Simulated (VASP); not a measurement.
Set up this calculation in VASP 6.6.1, as the native input.

```
Task                   : single point
Functional             : RPBE
Potentials or basis    : VASP PAW PBE potentials, release 64 (Ni)
Cutoff                 : 520 eV
k mesh                 : 16 × 16 × 9
Occupations            : fermi-dirac, width 0.1 eV
Spin                   : no spin polarisation
Dipole correction      : no
Further INCAR settings : ALGO = Normal; EDIFF = 1e-06; NBANDS = 17
```

The structure of Ni lies in POSCAR:

```
Ni
1.0
    2.5066113297      0.0000000000      0.0000000000
   -1.2533056649      2.1707890889      0.0000000000
    0.0000000000      0.0000000000      4.1203743074
Ni
2
Direct
    0.3333333333      0.6666666667      0.2500000000
    0.6666666667      0.3333333333      0.7500000000
```

One way to write it, as run:

INCAR

```
SYSTEM = Ni
PREC = Accurate ; ENCUT = 520
EDIFF = 1E-6 ; ISMEAR = -1
SIGMA = 0.1 ; LREAL = .FALSE.
LASPH = .TRUE. ; NELM = 60
ALGO = Normal ; ISIF = 2
LWAVE = .FALSE. ; LCHARG = .FALSE.
GGA = RP ; NBANDS = 17
```

KPOINTS

```
Automatic mesh
0
G
  16 16 9
  0 0 0
```

Potentials or basis: VASP PAW PBE potentials, release 64 (Ni).

Run with:

```bash
$ cat potpaw_PBE.64/Ni/POTCAR > POTCAR
$ mpirun -np 1 vasp_std > vasp.out
```

It gave:

| Property | Result |
| --- | --- |
| Pressure | 0.3 GPa |
| Band gap on the k mesh | zero (band 10 reaches 9.04 eV, above the bottom of band 11 at 8.57 eV) |

Caveat: the PAW data sets were made with another functional, which shifts forces and pressure a little; the run has no spin polarisation.

Wall time 22 s on 1 thread of AMD EPYC 9R45 96-Core Processor (Zen 5), with other jobs on the host, peak memory 0.14 GiB.
